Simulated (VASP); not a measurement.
Input of a VASP 6.6.1 run:

File POSCAR:

```
RaTe
1.0
    0.0000000000      3.6329263902      3.6329263902
    3.6329263902      0.0000000000      3.6329263902
    3.6329263902      3.6329263902      0.0000000000
Ra Te
1 1
Direct
    0.5000000000      0.5000000000      0.5000000000
    0.0000000000      0.0000000000      0.0000000000
```

INCAR.step1

```
  PREC = Accurate
  ENCUT = 520
  ISMEAR = 0
  SIGMA = 0.05
  LREAL = F
  LASPH = T
  NELM = 100
  NBANDS = 15
  GGA = PE
  ALGO = Normal
  EDIFF = 1E-4
  LWAVE = T
  LCHARG = F
```

INCAR.step2

```
  PREC = Accurate
  ENCUT = 520
  EDIFF = 1E-7
  ISMEAR = 0
  SIGMA = 0.05
  LREAL = F
  LASPH = T
  NELM = 100
  ALGO = Normal
  ISIF = 2
  LWAVE = F
  LCHARG = T
  METAGGA = R2SCAN
  LMIXTAU = T
  LELF = T
  LVHAR = T
  NBANDS = 15
  ISTART = 1
```

File KPOINTS:

```
Automatic mesh
0
Gamma
  6 6 6
```

Potentials or basis: VASP PAW PBE potentials, release 64 (Ra_sv, Te).

The run is started by

```sh
$ cat potpaw_PBE.64/Ra_sv/POTCAR potpaw_PBE.64/Te/POTCAR > POTCAR
$ cp INCAR.step1 INCAR
$ mpirun -np 1 vasp_std > vasp.out
$ cp INCAR.step2 INCAR
$ mpirun -np 1 vasp_std > vasp.out
```

(1) What does it give for the band gap on the k mesh?

(2) Estimate the pressure.

Results:

(1) 2.25 eV (least direct gap 2.47 eV).

(2) 0.0 GPa.

Caveat: the PAW data sets were made with another functional, which shifts forces and pressure a little; spin-orbit coupling is left out, which moves the levels of the heavy elements.

Time and hardware: the r2SCAN single point behind this (2 atoms in its input) took 92 s of wall time on one MPI rank of Intel Xeon Platinum 8559C (Emerald Rapids). The host was shared with other jobs.
